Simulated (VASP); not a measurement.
Runs of VASP 6.6.1 on GaN. The structure is that of space group F-43m (No. 216), or close to it. The cells are those of the table. 

```tsv
task	level	potentials or basis	spin	cell	k mesh	cutoff (eV)	smearing	dipole correction	tolerance level	purpose	passes	grid for exact exchange (PRECFOCK)	gap on the mesh (eV)	pressure (GPa)	relaxed volume (Å³/atom)
single point	r2SCAN+rVV10	VASP PAW PBE potentials, release 64 (Ga_d, N_h)	off	a = 3.144 Å, angles 60.0°, 2 atoms	10 × 10 × 10	1460	fermi-dirac 0.05 eV	no	-	-	-	-	2.35	(b)	-
relaxation of cell and atoms	r2SCAN	VASP PAW PBE potentials, release 64 (Ga_d, N)	off	relaxed from a = 3.208 Å, angles 60.0°, 2 atoms	10 × 10 × 10	840	gaussian 0.03 eV	-	standard	cell	3	-	2.12	0.0	11.44
single point	HSE06	VASP PAW PBE potentials, release 64 (Ga_d, N)	off	a = 3.187 Å, angles 60.0°, 2 atoms	8 × 8 × 8	520	fermi-dirac 0.05 eV	no	-	-	-	Normal	2.97	-1.3	-
single point	B3LYP	VASP PAW PBE potentials, release 64 (Ga_d, N)	off	a = 3.187 Å, angles 60.0°, 2 atoms	5 × 5 × 5	520	fermi-dirac 0.05 eV	no	-	-	-	Normal	3.43	5.2	-
single point	r2SCAN+rVV10	VASP PAW PBE potentials, release 64 (Ga_d, N_h)	off	a = 3.187 Å, angles 60.0°, 2 atoms	10 × 10 × 10	1460	fermi-dirac 0.05 eV	no	-	-	-	-	2.08	-1.5	-
single point	r2SCANh	VASP PAW PBE potentials, release 64 (Ga_d, N_h)	off	a = 3.187 Å, angles 60.0°, 2 atoms	5 × 5 × 5	1080	fermi-dirac 0.05 eV	no	-	-	-	Normal	2.86	-1.8	-
single point	LDA	VASP PAW LDA potentials, release 64 (Ga_d, N_h)	non-collinear, zero start, SOC	a = 3.187 Å, angles 60.0°, 2 atoms	10 × 10 × 10	1330	fermi-dirac 0.05 eV	no	-	-	-	-	-	-5.6	-
single point	PBE0	VASP PAW PBE potentials, release 64 (Ga_d, N)	off	a = 3.187 Å, angles 60.0°, 2 atoms	8 × 8 × 8	520	fermi-dirac 0.05 eV	no	-	-	-	Normal	3.67	-1.4	-
single point	r2SCAN	VASP PAW PBE potentials, release 64 (Ga_d, N_h)	off	a = 3.187 Å, angles 60.0°, 2 atoms	10 × 10 × 10	1460	fermi-dirac 0.05 eV	no	-	-	-	-	2.12	-0.1	-
single point	B3LYP	VASP PAW PBE potentials, release 64 (Ga_d, N_h)	off	a = 3.187 Å, angles 60.0°, 2 atoms	6 × 6 × 6	1000	fermi-dirac 0.05 eV	no	-	-	-	Normal	3.40	(a)	-
single point	BHLYP	VASP PAW PBE potentials, release 64 (Ga_d, N_h)	off	a = 3.144 Å, angles 60.0°, 2 atoms	5 × 5 × 5	1000	fermi-dirac 0.05 eV	no	-	-	-	Normal	6.36	8.2	-
relaxation of cell and atoms	r2SCAN	VASP PAW PBE potentials, release 64 (Ga_d, N)	off	relaxed from a = 3.208 Å, angles 60.0°, 2 atoms	7 × 7 × 7	600	gaussian 0.03 eV	-	standard	cell	2	-	2.12	0.0	11.44
```

Q: Fill in the values left out.

A: (a) 5.3; (b) 7.1.

Caveats: some runs use coarse meshes; the PAW data sets were made with another functional, which shifts forces and pressure a little (at least some runs); the cell stands under pressure (at least some runs); the cell stands under tension (at least some runs).

A k mesh can miss the band edges, and rows without SOC leave out spin-orbit coupling on Ga.

Run times: 12 timed runs behind this (inputs of 2 atoms) needed 2.3 to 40 min of wall time each (median 10 min), on 1 to 2 MPI ranks of various AMD EPYC and Intel Xeon processors. Among them: r2SCAN single point, 4.2 min on one MPI rank; LDA single point with spin-orbit coupling, 6.2 min on one MPI rank; BHLYP single point, 16 min on one MPI rank; r2SCANh single point, 22 min on one MPI rank; PBE0 single point, 32 min on 2 MPI ranks; HSE06 single point, 34 min on 2 MPI ranks. Launch command of the longest: `mpirun -np 1 vasp_std > vasp.out`. This isn't a like-for-like benchmark. The hosts were shared with other jobs.
